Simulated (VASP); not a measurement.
A run of VASP 6.6.1 is set up as follows.

INCAR

```
SYSTEM = Nd3Si2I
  ALGO = Normal
  EDIFF = 1E-6
  ENCUT = 500
  GGA = PE
  GGA_COMPAT = .False.
  ISIF = 2
  ISMEAR = 0
  LASPH = .True.
  LCHARG = .False.
  LMAXMIX = 6
  LREAL = .False.
  LWAVE = .False.
  NBANDS = 33
  NELM = 200
  PREC = Accurate
  SIGMA = 0.15
```

Contents of KPOINTS:

```
k-points
0
Gamma
  2 2 2
  0 0 0
```

The input POSCAR:

```
Nd3Si2I
1.0
    3.3559580036      1.9375632548      4.8470362642
   -3.3559580036      1.9375632548      4.8470362642
    0.0000000000     -3.8751265156      4.8470362617
Nd Si I
3 2 1
Direct
    0.8361167471      0.3274362488      0.8361167471
    0.8361167471      0.8361167471      0.3274362488
    0.3274362488      0.8361167471      0.8361167471
    0.1705929498      0.1705929498      0.1705929498
    0.3340075758      0.3340075758      0.3340075758
    0.8305636313      0.8305636313      0.8305636313
```

Potentials or basis: VASP PAW PBE potentials, release 64 (Nd_3, Si, I), 4f in core.

Launch:

```bash
$ cat potpaw_PBE.64/Nd_3/POTCAR potpaw_PBE.64/Si/POTCAR potpaw_PBE.64/I/POTCAR > POTCAR
$ mpirun -np 1 vasp_std > vasp.out
```

Question: Estimate the pressure.

Answer: 0.5 GPa.

Question: Predict the band gap on the k mesh.

Answer: Zero (bands 24 and 25 overlap by 0.37 eV).

Question: What does it give for the largest force?

Answer: 0.051 eV/Å.

Forces on the atoms (eV/Å):
```
Nd   0.044 -0.025 -0.003
Nd   0.000  0.051 -0.003
Nd  -0.044 -0.025 -0.003
Si   0.000  0.000 -0.005
Si   0.000  0.000 -0.015
I    0.000  0.000  0.030
```

Caveat: the k points lie up to 0.58 Å⁻¹ apart; spin-orbit coupling is left out, which moves the levels of the heavy elements; the 4f electrons are frozen in the core, so they carry no moment and show no levels; the run has no spin polarisation. Spin polarisation is off, so any magnetic state and its effect on volume and gap are missing.

Time and hardware: the PBE single point behind this (6 atoms in its input) took 30 s (wall time) on one MPI rank of AMD EPYC 7R13 (Zen 3). The host was shared with other jobs.
